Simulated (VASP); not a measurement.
The system is ZnSe.

```
Zn Se
1.0
     0.00000    2.83242    2.83242
     2.83242    0.00000    2.83242
     2.83242    2.83242    0.00000
Zn Se
1 1
Direct
  0.00000 0.00000 0.00000
  0.25000 0.25000 0.25000
```

Program: VASP 6.6.1. Alike in all runs: task single point; no spin polarisation; cell as given; smearing gaussian 0.01 eV.

Problem. Order these runs on this cell by their band gap on the k mesh, lowest first.
A. level HSE06; potentials or basis VASP PAW PBE potentials, release 64 (Zn, Se); k mesh 4 × 4 × 4; cutoff (eV) 400; grid for exact exchange (PRECFOCK) Normal; share of exact exchange 0.25; screening parameter 0.2079 1/Å
B. level PBE; potentials or basis VASP PAW PBE potentials, release 64 (Zn, Se); k mesh 8 × 8 × 8; cutoff (eV) 500
C. level r2SCAN; potentials or basis VASP PAW PBE potentials, release 64 (Zn, Se); k mesh 4 × 4 × 4; cutoff (eV) 550
D. level LDA; potentials or basis VASP PAW LDA potentials, release 64 (Zn, Se); k mesh 4 × 4 × 4; cutoff (eV) 500

Solution. D (1.05 eV), B (1.30 eV), C (1.86 eV), A (2.43 eV).

Caveats: some runs use coarse meshes.

Wall times with 2 atoms in the input: LDA single point, 7.4 s; PBE single point, 22 s; r2SCAN single point, 44 s; HSE06 single point, 5.2 min. They ran on one MPI rank of Intel Xeon (Emerald Rapids) or Intel Xeon 8481C. Launch command: `mpirun -np 1 vasp_std > vasp.out`. Each time covers all that its run computed. The hosts were shared, so the times are rough.
